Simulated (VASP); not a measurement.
# Au (Fm-3m) in VASP: a series of runs

Au is run at these levels: r2SCAN+rVV10; tasks: single point.

Everything below comes from runs of VASP 6.6.1. Logs are shortened: lines on timing, memory, paths and dates and some standing lists are left out, and cuts for length are marked.

## 1. The cell of the first run

It takes space group Fm-3m (No. 225, cubic). The conventional cell has a = 4.100 Å, b = 4.100 Å, c = 4.100 Å, α = 90.00°, β = 90.00°, γ = 90.00°. Within 3.8 Å of Au (site symmetry m-3m) lie 12 Au at 2.90 Å.

## 2. Single point, r2SCAN+rVV10

POSCAR reads:

```
Au
1.0
    0.0000000000      2.0500494186      2.0500494186
    2.0500494186      0.0000000000      2.0500494186
    2.0500494186      2.0500494186      0.0000000000
Au
1
Direct
    0.0000000000      0.0000000000      0.0000000000
```

INCAR.step1 reads:

```
SYSTEM = Au
ALGO = Normal
EDIFF = 1E-5
ENCUT = 550
GGA = PE
GGA_COMPAT = .FALSE.
ISMEAR = 0
LASPH = .TRUE.
LCHARG = .FALSE.
LREAL = .FALSE.
LWAVE = .TRUE.
NBANDS = 12
NELM = 120
PREC = Accurate
SIGMA = 0.1
```

INCAR.step2 reads:

```
SYSTEM = Au
ALGO = Normal
BPARAM = 11.95
CPARAM = 0.0093
EDIFF = 1E-6
ENCUT = 550
GGA_COMPAT = .FALSE.
ISIF = 2
ISMEAR = 0
ISTART = 1
IVDW_NL = 2
LASPH = .TRUE.
LCHARG = .FALSE.
LMIXTAU = .TRUE.
LREAL = .FALSE.
LUSE_VDW = .TRUE.
LWAVE = .FALSE.
METAGGA = R2SCAN
NBANDS = 12
NELM = 120
PREC = Accurate
SIGMA = 0.1
```

KPOINTS reads:

```
k-points
0
G
  18 18 18
  0 0 0
```

Potentials or basis: VASP PAW PBE potentials, release 64 (Au).

The run is started by

```
> cat potpaw_PBE.64/Au/POTCAR > POTCAR
> cp INCAR.step1 INCAR
> mpirun -np 1 vasp_std > vasp.out
> cp INCAR.step2 INCAR
> mpirun -np 1 vasp_std > vasp.out
```

OUTCAR:

```text
SYSTEM = Au
   BPARAM = 11.95
   EDIFF = 1E-6
   ENCUT = 550
   ISIF = 2
   ISMEAR = 0
   ISTART = 1
   IVDW_NL = 2
   LASPH = .TRUE.
   LREAL = .FALSE.
   METAGGA = R2SCAN
   NELM = 120
   PREC = Accurate

 ion  position               nearest neighbor table
   1  0.000  0.000  0.000-

  LATTYP: Found a face centered cubic cell.
 ALAT       =     4.1000988372

  Lattice vectors:

 A1 = (   0.0000000000,   2.0500494186,   2.0500494186)
 A2 = (   2.0500494186,   0.0000000000,   2.0500494186)
 A3 = (   2.0500494186,   2.0500494186,   0.0000000000)

Analysis of symmetry for initial positions (statically):
=====================================================================
 Subroutine PRICEL returns:
 Original cell was already a primitive cell.

 Routine SETGRP: Setting up the symmetry group for a
 face centered cubic supercell.

 Subroutine GETGRP returns: Found 48 space group operations
 (whereof 48 operations were pure point group operations)
 out of a pool of 48 trial point group operations.

The static configuration has the point symmetry O_h .

Analysis of symmetry for dynamics (positions and initial velocities):
=====================================================================
 Subroutine PRICEL returns:
 Original cell was already a primitive cell.

 Routine SETGRP: Setting up the symmetry group for a
 face centered cubic supercell.

 Subroutine GETGRP returns: Found 48 space group operations
 (whereof 48 operations were pure point group operations)
 out of a pool of 48 trial point group operations.

The dynamic configuration has the point symmetry O_h .

 Subroutine INISYM returns: Found 48 space group operations
 (whereof 48 operations are pure point group operations),
 and found     1 'primitive' translations

----------------------------------------------------------------------------------------

                                     Primitive cell

  volume of cell :      17.2315

  direct lattice vectors                    reciprocal lattice vectors
     0.000000000  2.050049419  2.050049419    -0.243896559  0.243896559  0.243896559
     2.050049419  0.000000000  2.050049419     0.243896559 -0.243896559  0.243896559
     2.050049419  2.050049419  0.000000000     0.243896559  0.243896559 -0.243896559

  length of vectors
     2.899207691  2.899207691  2.899207691     0.422441233  0.422441233  0.422441233

  position of ions in fractional coordinates (direct lattice)
     0.000000000  0.000000000  0.000000000

  ion indices of the primitive-cell ions
   primitive index   ion index
                 1           1

----------------------------------------------------------------------------------------

 KPOINTS: k-points

Automatic generation of k-mesh.
 Grid dimensions read from file:
 generate k-points for:   18   18   18

 Generating k-lattice:

  Cartesian coordinates                     Fractional coordinates (reciprocal lattice)
    -0.013549809  0.013549809  0.013549809     0.055555556  0.000000000  0.000000000
     0.013549809 -0.013549809  0.013549809     0.000000000  0.055555556  0.000000000
     0.013549809  0.013549809 -0.013549809     0.000000000  0.000000000  0.055555556

  Length of vectors
     0.023468957  0.023468957  0.023468957

  Shift w.r.t. Gamma in fractional coordinates (k-lattice)
     0.000000000  0.000000000  0.000000000

 Subroutine IBZKPT returns following result:
 ===========================================

 Found    195 irreducible k-points:

 Following reciprocal coordinates:
            Coordinates               Weight
  0.000000  0.000000  0.000000      1.000000
  0.055556  0.000000  0.000000      8.000000
  0.111111  0.000000  0.000000      8.000000
  0.166667  0.000000  0.000000      8.000000
  0.222222  0.000000  0.000000      8.000000
  0.277778  0.000000  0.000000      8.000000
[... 16 lines left out ...]
 -0.277778  0.055556  0.000000     24.000000
 -0.222222  0.055556  0.000000     24.000000
 [... further k-points ...]
   k-points           NKPTS =    195   k-points in BZ     NKDIM =    195   number of bands    NBANDS=     12
   number of dos      NEDOS =    301   number of ions     NIONS =      1
   total plane-waves  NPLWV =  13824
   dimension x,y,z NGX =    24 NGY =   24 NGZ =   24
   dimension x,y,z NGXF=    48 NGYF=   48 NGZF=   48
   ions per type =               1
   NGX,Y,Z   is equivalent  to a cutoff of  13.76, 13.76, 13.76 a.u.
   NGXF,Y,Z  is equivalent  to a cutoff of  27.52, 27.52, 27.52 a.u.
 SYSTEM =  Au
   PREC   = accura    normal or accurate (medium, high low for compatibility)
   ISTART =      1    job   : 0-new  1-cont  2-samecut
   ICHARG =      0    charge: 1-file 2-atom 10-const
   ISPIN  =      1    spin polarized calculation?
   LNONCOLLINEAR =      F non collinear calculations
   LSORBIT =      F    spin-orbit coupling
   LASPH  =      T    aspherical Exc in radial PAW
   ENCUT  =  550.0 eV  40.42 Ry    6.36 a.u.   5.54  5.54  5.54*2*pi/ulx,y,z
   NELM   =    120;   NELMIN=  2; NELMDL=  0     # of ELM steps
   EDIFF  = 0.1E-05   stopping-criterion for ELM
   LREAL  =      F    real-space projection
   EDIFFG = 0.1E-04   stopping-criterion for IOM
   NSW    =      0    number of steps for IOM
   IBRION =     -1    ionic relax: 0-MD 1-quasi-New 2-CG
   NFREE  =      0    steps in history (QN), initial steepest desc. (CG)
   ISIF   =      2    stress and relaxation
   ISYM   =      2    0-nonsym 1-usesym 2-fastsym
   POTIM  = 0.5000    time-step for ionic-motion
   TEBEG  =    0.0;   TEEND  =   0.0 temperature during run
   PSTRESS=    0.0 pullay stress
   NELECT =      11.0000    total number of electrons
   NUPDOWN=      -1.0000    fix difference up-down
   EMIN   =  10.00;   EMAX   =-10.00  energy-range for DOS
   EFERMI =   0.00;   METHOD = LEGACY
   ISMEAR =     0;   SIGMA  =   0.10  broadening in eV -4-tet -1-fermi 0-gaus
   EFERMI_NEDOS =   21; number of points for ismear=-14 and -15
   IALGO  =     38    algorithm
   IMIX   =      4    mixing-type and parameters
     AMIX     =   0.40;   BMIX     =  1.00
     AMIX_MAG =   1.60;   BMIX_MAG =  1.00
  volume/ion in A,a.u.               =      17.23       116.28
  Fermi-wavevector in a.u.,A,eV,Ry     =   1.409607  2.663771 27.034668  1.986992
  Thomas-Fermi vector in A             =   2.531646
   LORBIT       =      0    0 simple, 1 ext, 2 COOP (PROOUT), +10 PAW based schemes
   METAGGA = R2SCAN    functional components
   LHFCALC =     F    Hartree Fock is set to
   AEXX    =    0.0000 exact exchange contribution
   IVDW_NL    =     2    kernel type
   BPARAM     =11.9500
   IVDW    =     0    specifies the selected vdW correction
   LEPSILON=     F    determine dielectric tensor
   LRPA    =     F    only Hartree local field effects (RPA)
 non-spin polarized calculation
 Gauss-broadening in eV      SIGMA  =   0.10
  energy-cutoff  :      550.00
  volume of cell :       17.23
 maximum number of plane-waves:       531
 NGX is ok and might be reduce to    24

 number of electron      11.0000000 magnetization

 Free energy of the ion-electron system (eV)
  ---------------------------------------------------
  ext. energy  EPLUGINS =         0.00000000
  ---------------------------------------------------
  free energy    TOTEN  =       -50.38644339 eV

  energy without entropy =      -50.38523832  energy(sigma->0) =      -50.38584085

 E-fermi :   9.0955     XC(G=0): -13.5837

 val. band max:        9.0815713508   @ k =   0.5000   0.2778   0.1111
 cond. band min:       9.1226741452   @ k =   0.5000   0.1667   0.0556
 fundamental gap:      0.0411027944
 Fermi energy:         9.0955338123

 k-point     1 :       0.0000    0.0000    0.0000
  band No.  band energies     occupation
      1      -0.8649      2.00000
      2       4.2470      2.00000
      3       4.2470      2.00000
      4       4.2470      2.00000
      5       5.7537      2.00000
      6       5.7537      2.00000
      7      24.4413      0.00000
      8      28.4692      0.00000
      9      28.4692      0.00000
     10      28.4692      0.00000
     11      33.6960      0.00000
     12      38.0482      0.00000

 k-point     2 :       0.0556    0.0000    0.0000
  band No.  band energies     occupation
      1      -0.7540      2.00000
      2       4.2118      2.00000
      3       4.2851      2.00000
      4       4.2851      2.00000
      5       5.7368      2.00000
      6       5.7368      2.00000
      7      24.5674      0.00000
      8      27.7393      0.00000
      9      28.5955      0.00000
     10      28.5955      0.00000
     11      34.2873      0.00000
     12      36.7482      0.00000

 k-point     3 :       0.1111    0.0000    0.0000
  band No.  band energies     occupation
      1      -0.4304      2.00000
      2       4.1236      2.00000
      3       4.3843      2.00000
      4       4.3843      2.00000
      5       5.7029      2.00000
      6       5.7029      2.00000
      7      24.8334      0.00000
      8      26.2253      0.00000
      9      28.9499      0.00000
     10      28.9499      0.00000
     11      33.8522      0.00000
     12      36.0944      0.00000
[... 286 lines left out ...]
 k-point    23 :      -0.2778    0.0556    0.0000
  band No.  band energies     occupation
      1       1.4353      2.00000
      2       4.3345      2.00000
      3       4.5122      2.00000
      4       4.5413      2.00000
      5       5.9607      2.00000
      6       6.5046      2.00000
      7      18.8937      0.00000
      8      25.1356      0.00000
      9      27.7287      0.00000
     10      30.4108      0.00000
     11      31.6402      0.00000
     12      33.0988      0.00000

 k-point    24 :      -0.2222    0.0556    0.0000
  band No.  band energies     occupation
      1       0.9614      2.00000
      2       4.0113      2.00000
      3       4.5570      2.00000
      4       4.5897      2.00000
      5       5.6710      2.00000
      6       6.1597      2.00000
      7      21.1863      0.00000
      8      25.5128      0.00000
      9      28.3557      0.00000
     10      30.8565      0.00000
     11      31.3088      0.00000
     12      32.8732      0.00000

 [... further k-points ...]
[... 5 lines left out ...]
  --------------------------------------------------------------------------------------
  -------------------------------------------------------------------------------------
  Total        0.1402339      0.1402339      0.1402339      0.0000000      0.0000000     -0.0000000
  in kB       13.0388851     13.0388851     13.0388851      0.0000000      0.0000000     -0.0000000
  external PRESSURE =      13.0388851 kB  Pullay stress =       0.0000000 kB

 VOLUME and BASIS-vectors are now :
 -----------------------------------------------------------------------------
  energy-cutoff  :      550.00
  volume of cell :       17.23
      direct lattice vectors                 reciprocal lattice vectors
     0.000000000  2.050049419  2.050049419    -0.243896559  0.243896559  0.243896559
     2.050049419  0.000000000  2.050049419     0.243896559 -0.243896559  0.243896559
     2.050049419  2.050049419  0.000000000     0.243896559  0.243896559 -0.243896559

 POSITION                                       TOTAL-FORCE (eV/Angst)
 -----------------------------------------------------------------------------------
      0.00000      0.00000      0.00000        -0.000000     -0.000000      0.000000
 -----------------------------------------------------------------------------------
    total drift:                               -0.000000      0.000000     -0.000000

  FREE ENERGIE OF THE ION-ELECTRON SYSTEM (eV)
  ---------------------------------------------------
  free  energy   TOTEN  =       -50.3864433859 eV

  energy  without entropy=      -50.3852383172  energy(sigma->0) =      -50.38584085
```

Wall time 95 s (1 thread of Intel Xeon 8481C, shared host); peak memory 0.25 GiB.

Results:

```yaml
Free_energy: -50.3864 eV
Pressure: 1.3 GPa
Band_gap_on_the_k_mesh: zero (an odd number of electrons rules out a gap without spin polarisation)
```

Caveat: the PAW data sets were made with another functional, which shifts forces and pressure a little; spin-orbit coupling is left out, which moves the levels of the heavy elements.

## 3. Single point, r2SCAN+rVV10

This run uses another cell than the first one, of 16.98 Å³/atom.

POSCAR reads:

```
Au
1.0
    0.0000000000      2.0400000000      2.0400000000
    2.0400000000      0.0000000000      2.0400000000
    2.0400000000      2.0400000000      0.0000000000
Au
1
Direct
    0.0000000000      0.0000000000      0.0000000000
```

INCAR.step1 reads:

```
SYSTEM = Au
PREC = Accurate
ENCUT = 550
ISMEAR = 0
SIGMA = 0.1
LREAL = .FALSE.
LASPH = .TRUE.
NELM = 120
NBANDS = 12
GGA = PE
ALGO = Normal
EDIFF = 1E-5
LWAVE = .TRUE.
LCHARG = .FALSE.
GGA_COMPAT = .FALSE.
```

INCAR.step2 reads:

```
SYSTEM = Au
PREC = Accurate
ENCUT = 550
EDIFF = 1E-6
ISMEAR = 0
SIGMA = 0.1
LREAL = .FALSE.
LASPH = .TRUE.
NELM = 120
ALGO = Normal
ISIF = 2
LWAVE = .FALSE.
LCHARG = .FALSE.
METAGGA = R2SCAN
LMIXTAU = .TRUE.
LUSE_VDW = .TRUE.
IVDW_NL = 2
BPARAM = 11.95
CPARAM = 0.0093
NBANDS = 12
ISTART = 1
GGA_COMPAT = .FALSE.
```

KPOINTS reads:

```
Automatic mesh
0
G
  8 8 8
  0 0 0
```

Potentials or basis: VASP PAW PBE potentials, release 64 (Au).

The run is started by

```
> cat potpaw_PBE.64/Au/POTCAR > POTCAR
> cp INCAR.step1 INCAR
> mpirun -np 1 vasp_std > vasp.out
> cp INCAR.step2 INCAR
> mpirun -np 1 vasp_std > vasp.out
```

It took 36 s on 1 thread of Intel Xeon 8481C, shared host; peak memory 0.21 GiB.

Results (log left out):

* Free energy: -50.3421 eV
* Pressure: 4.9 GPa
* Band gap on the k mesh: zero (an odd number of electrons rules out a gap without spin polarisation)

Levels at points of the mesh, in eV from the Fermi level:
| k point | band 2 | band 3 | band 4 | band 5 | band 6 | band 7 | band 8 | band 9 | band 10 | band 11 |
| --- | --- | --- | --- | --- | --- | --- | --- | --- | --- | --- |
| (0.00, 0.00, 0.00) | -4.88 | -4.88 | -4.88 | -3.33 | -3.33 | 15.38 | 19.49 | 19.49 | 19.49 | 24.77 |
| (0.50, 0.00, 0.00) | -4.93 | -4.93 | -2.07 | -2.07 | -0.77 | 3.28 | 14.85 | 18.02 | 18.02 | 26.04 |
| (0.50, 0.50, 0.00) | -7.01 | -2.13 | -1.73 | -1.73 | 1.23 | 6.12 | 10.60 | 10.60 | 18.16 | 20.71 |

Caveat: the cell stands under pressure; the PAW data sets were made with another functional, which shifts forces and pressure a little; spin-orbit coupling is left out, which moves the levels of the heavy elements.

The gap in the log of VASP goes by the Fermi energy; the results here count the filled bands.